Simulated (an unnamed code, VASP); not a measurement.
**One calculation of W, two programs**

INCAR

```
  PREC = Accurate
  ENCUT = 600
  EDIFF = 1E-7
  ISMEAR = 0
  SIGMA = 0.1
  LREAL = False
  LASPH = True
  NELM = 60
  ALGO = Normal
  ISIF = 3
  LWAVE = False
  LCHARG = False
  GGA = PE
  IBRION = 2
  NSW = 90
  EDIFFG = -0.04
```

Contents of KPOINTS:

```
regular mesh
0
Gamma
  6 6 4
```

File POSCAR:

```
W
1.0
    2.9464638174      0.0000000000      0.0000000000
   -1.6928575254      3.7108383831      0.0000000000
   -2.0048925048      1.5565517962      3.7543327173
W
2
Direct
    0.3664024138      0.4814212753      0.2917642487
    0.1979167558      0.8336773223      0.8876286085
```

Input for the unnamed code:

```yaml
crystal:
  lattice:
    - [2.9464638174, 0.0, 0.0]
    - [-1.6928575254, 3.7108383831, 0.0]
    - [-2.0048925048, 1.5565517962, 3.7543327173]
  atoms:
    - { symbol: W, position: [0.3664024138, 0.4814212753, 0.2917642487] }
    - { symbol: W, position: [0.1979167558, 0.8336773223, 0.8876286085] }
basis:
  ecutwfc: 420
kpoints:
  mp_grid: { grid: [6, 6, 4] }
hamiltonian:
  xc: pbe
scf:
  occupations: { method: gaussian, width: 0.1 }
  lower_state_search: "off"
output:
  forces: true
  stress: true
  eigenvalues: true
relax:
  adjacent_minimum: "off"
  f_tol: 0.04
  max_steps: 70
  cell: { stress_tol: 0.4 }
```

Alike in both runs: task relaxation of cell and atoms; functional PBE; k mesh 6 × 6 × 4; occupations gaussian, width 0.1 eV; no spin polarisation.

```csv
,VASP,unnamed code
version,VASP 6.6.1,unnamed code
potentials or method,"VASP PAW PBE potentials, release 64 (W_sv), cutoff 600 eV","scalar-relativistic, plane waves, PAW"
valence electrons in the cell,28,28
```

```tsv
	VASP	unnamed code	unnamed code less VASP
gap on the k mesh at the Fermi level, each at its own relaxed structure (eV)	none	none	-
relaxed volume (Å³/atom)	15.94	16.46	+0.521
relaxed cell length with the largest relative difference (Å)	6.965	4.737	-2.2278
```

A gap of «none» marks a metal or a gap that the smearing closes. One of these differences is far larger than is usual between the two programs; its cause wasn't traced.

The k mesh is coarse, so the values compare programs but aren't converged. Neither program's run includes spin-orbit coupling. Noted on VASP's run: the volume moved by over 15 %.
